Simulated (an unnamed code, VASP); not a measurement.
# One calculation of CsZn4Mo, two programs

```
Cs Zn Mo
1.0
     4.23182    0.00000    0.00000
     0.00000    4.23182    0.00000
     0.00000    0.00000    6.93130
Cs Zn Mo
1 4 1
Direct
  0.00000 0.00000 0.00000
  0.50000 0.50000 0.79595
  0.50000 0.50000 0.20405
  0.50000 0.00000 0.50000
  0.00000 0.50000 0.50000
  0.50000 0.50000 0.50000
```

Change from the starting cell: species swapped into the RbFeF4 type (P4/mmm, No. 123).

Alike in both runs: task single point; functional PBE; k mesh 4 × 4 × 4; occupations gaussian, width 0.1 eV; no spin polarisation.

```csv
,VASP,unnamed code
version,VASP 6.6.1,unnamed code
potentials or method,"VASP PAW PBE potentials, release 64 (Cs_sv, Zn, Mo_sv)","scalar-relativistic, plane waves, PAW"
plane-wave cutoff (eV),520,420
valence electrons in the cell,71,71
```

VASP gave:

```
gap on the k mesh at the Fermi level (eV) : none
rms of the force components (eV/Å)        : 2.597
```

Problem. Which values does the unnamed code return?

Solution. gap on the k mesh at the Fermi level (eV): none; rms of the force components (eV/Å): 2.513.

Atom by atom the forces differ by 0.083 eV/Å (rms over components). A gap of «none» marks a metal or a gap that the smearing closes. The functional is the same, so the differences come from potentials, cutoffs and numerics.

The k mesh is coarse, so the values compare programs but aren't converged. Neither program's run includes spin-orbit coupling.

Run times:

|  | VASP | unnamed code |
| --- | --- | --- |
| wall time | not given | 15 s |
| run on | 1 core | 1 thread |
| processor | virtual AMD Turin | Arm Neoverse N1 |
| launch command | `mpirun -np 1 vasp_std > vasp.out` | `dft run input.yaml --threads 1 --pin off --max-ram 2560MiB --backend cpu --events-out ev --progress --plain --runs-dir out` |

Each time is that of a single run on a shared host, so it is rough. A run may also have computed things that aren't shown. The unnamed code was a development build. These times show the scale of the cost.
